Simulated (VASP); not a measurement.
A run of VASP 6.6.1:

The input POSCAR:

```
CaPd
1.0
    3.5056854800      0.0000000000      0.0000000000
    0.0000000000      3.5056854800      0.0000000000
    0.0000000000      0.0000000000      3.5056854800
Ca Pd
1 1
Direct
    0.0000000000      0.0000000000      0.0000000000
    0.5000000000      0.5000000000      0.5000000000
```

The input INCAR.step1:

```
PREC = Accurate ; ENCUT = 400
EDIFF = 1E-6 ; ISMEAR = -1
SIGMA = 0.1 ; LREAL = False
LASPH = True ; NELM = 120
ALGO = Normal ; ISIF = 2
LWAVE = False ; LCHARG = True
LMAXMIX = 4 ; GGA = CA
NBANDS = 17 ; GGA_COMPAT = False
NEDOS = 2001 ; LORBIT = 11
```

KPOINTS.step1

```
Automatic mesh
0
Gamma
  9 9 9
```

Contents of INCAR.step2:

```
PREC = Accurate ; ENCUT = 400
EDIFF = 1E-6 ; ISMEAR = -5
SIGMA = 0.1 ; LREAL = False
LASPH = True ; NELM = 120
ALGO = Normal ; ISIF = 2
LWAVE = False ; LCHARG = False
LMAXMIX = 4 ; GGA = CA
LORBIT = 11 ; NBANDS = 17
NEDOS = 2001 ; ICHARG = 11
GGA_COMPAT = False
```

KPOINTS.step2

```
Automatic mesh
0
Gamma
  14 14 14
```

Potentials or basis: VASP PAW LDA potentials, release 64 (Ca_sv, Pd).

Launch:

```console
$ cat potpaw_LDA.64/Ca_sv/POTCAR potpaw_LDA.64/Pd/POTCAR > POTCAR
$ cp INCAR.step1 INCAR
$ cp KPOINTS.step1 KPOINTS
$ mpirun -np 1 vasp_std > vasp.out
$ cp INCAR.step2 INCAR
$ cp KPOINTS.step2 KPOINTS
$ mpirun -np 1 vasp_std > vasp.out
```

Hardware: 1 thread of Intel(R) Xeon(R) Processor (Emerald Rapids), on a shared host.

Question: How long does it take, and how much memory?

Answer: Run time: 56 s on 1 thread of Intel(R) Xeon(R) Processor (Emerald Rapids), on a shared host, peak memory 0.18 GiB. Counts: k points 120.
